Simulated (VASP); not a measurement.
Here is a VASP 6.6.1 calculation.

INCAR

```
  PREC = Accurate
  ENCUT = 520
  EDIFF = 1E-6
  ISMEAR = 0
  SIGMA = 0.1
  LREAL = F
  LASPH = T
  NELM = 100
  ALGO = Normal
  ISIF = 2
  LWAVE = F
  LCHARG = F
  GGA = PE
  NBANDS = 36
```

KPOINTS

```
Automatic mesh
0
Gamma
  4 4 4
```

File POSCAR:

```
Zn2CdTe3
1.0
   -2.8516389300      2.8516389300      4.9851885000
    2.8516389300     -2.8516389300      4.9851885000
    2.8516389300      2.8516389300     -4.9851885000
Zn Cd Te
2 1 3
Direct
    0.7207786900      0.7207786900      0.0000000000
    0.2792213100      0.2792213100      0.0000000000
    0.5000000000      0.5000000000      0.0000000000
    0.7500000000      0.2500000000      0.5000000000
    0.2500000000      0.7500000000      0.5000000000
    0.0000000000      0.0000000000      0.0000000000
```

Potentials or basis: VASP PAW PBE potentials, release 64 (Zn, Cd, Te).

Launch:

```console
$ cat potpaw_PBE.64/Zn/POTCAR potpaw_PBE.64/Cd/POTCAR potpaw_PBE.64/Te/POTCAR > POTCAR
$ mpirun -np 1 vasp_std > vasp.out
```

Task: Estimate the largest force.

Result: 4.226 eV/Å.

Task: What does it give for the pressure?

Result: 5.2 GPa.

Stress tensor (GPa, compression positive):
```
-1.23  0.00  0.00
 0.00 -1.23  0.00
 0.00  0.00 17.96
```

Caveat: the stress differs along the axes, from -1 to 18 GPa; forces of over 1 eV/Å act on the atoms, so gaps and moduli don't describe the material at rest.

Cost: the PBE single point behind this (6 atoms in its input) took 48 s of wall time on one MPI rank of AMD EPYC 9R45 (Zen 5). The host was shared with other jobs, which can slow a run.
